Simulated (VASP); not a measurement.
Here is a VASP 6.6.1 calculation.

INCAR

```
PREC = Accurate
ENCUT = 500
EDIFF = 1E-6
ISMEAR = 0
SIGMA = 0.3
LREAL = F
LASPH = T
NELM = 120
ALGO = Normal
ISIF = 2
LWAVE = F
LCHARG = F
GGA = RP
NBANDS = 18
GGA_COMPAT = F
```

Contents of KPOINTS:

```
Automatic mesh
0
Gamma
  4 4 4
```

Contents of POSCAR:

```
Al3Pd
1.0
    3.9899316954      0.0000000000      0.0000000000
    0.0000000000      3.9899316954      0.0000000000
    0.0000000000      0.0000000000      3.9899316954
Al Pd
3 1
Direct
    0.0000000000      0.5000000000      0.5000000000
    0.5000000000      0.0000000000      0.5000000000
    0.5000000000      0.5000000000      0.0000000000
    0.0000000000      0.0000000000      0.0000000000
```

Potentials or basis: VASP PAW PBE potentials, release 64 (Al, Pd).

Run with:

```sh
$ cat potpaw_PBE.64/Al/POTCAR potpaw_PBE.64/Pd/POTCAR > POTCAR
$ mpirun -np 1 vasp_std > vasp.out
```

Estimate the pressure.

-0.1 GPa.

Estimate the band gap on the k mesh.

zero (an odd number of electrons rules out a gap without spin polarisation).

Caveat: the k points lie up to 0.39 Å⁻¹ apart, too coarse for converged energies and pressures of a metal; so wide a smearing shifts energies and pressures; the PAW data sets were made with another functional, which shifts forces and pressure a little.

Run time: the RPBE single point behind this (4 atoms in its input) took 11 s (wall time) on one MPI rank of Intel Xeon (Emerald Rapids). The host was shared, so the time is rough.
